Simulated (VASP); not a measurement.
A run of VASP 6.6.1 is set up as follows.

File INCAR:

```
SYSTEM = TiPd
PREC = Accurate
ENCUT = 400
EDIFF = 1E-6
ISMEAR = 0
SIGMA = 0.1
LREAL = .FALSE.
LASPH = .TRUE.
NELM = 120
ALGO = Normal
ISIF = 2
LWAVE = .FALSE.
LCHARG = .TRUE.
GGA = PS
LELF = .TRUE.
LVHAR = .TRUE.
NBANDS = 54
GGA_COMPAT = .FALSE.
```

Contents of KPOINTS:

```
Automatic mesh
0
G
  12 12 2
  0 0 0
```

File POSCAR:

```
TiPd
1.0
    2.8679136060      0.0000000000      0.0000000000
   -1.4339568030      2.4836860387      0.0000000000
   11.4530179782      6.6124030128     17.9291146666
Ti Pd
4 4
Direct
    0.5181744213      0.2590872107      0.0278876012
    0.4894098341      0.2447049170      0.1584931385
    0.4606452468      0.2303226234      0.2890986757
    0.4318806596      0.2159403298      0.4197042130
    0.4318806596      0.2159403298      0.5447042130
    0.4606452468      0.2303226234      0.6640986757
    0.4894098341      0.2447049170      0.7834931385
    0.5181744213      0.2590872107      0.9028876012
```

Potentials or basis: VASP PAW PBE potentials, release 64 (Ti_sv, Pd).

The run is started by

```sh
$ cat potpaw_PBE.64/Ti_sv/POTCAR potpaw_PBE.64/Pd/POTCAR > POTCAR
$ mpirun -np 1 vasp_std > vasp.out
```

Task: Predict the band gap on the k mesh.

Result: Zero (bands 44 and 45 overlap by 0.77 eV).

Task: Predict the largest force.

Result: 1.419 eV/Å.

Forces in eV/Å, atoms in the order of the input:
```
Ti   0.001  0.001 -0.590
Ti  -0.001 -0.001 -0.414
Ti   0.001  0.001  0.414
Ti  -0.001 -0.001  0.590
Pd  -0.004 -0.003 -1.419
Pd   0.001  0.000  0.191
Pd  -0.001  0.000 -0.191
Pd   0.004  0.003  1.419
```

Caveat: the cell stands under tension; the PAW data sets were made with another functional, which shifts forces and pressure a little.

Time and hardware: the PBEsol single point behind this (8 atoms in its input) took 21 min of wall time on one MPI rank of virtual AMD Turin. The host was shared with other jobs, which can slow a run.
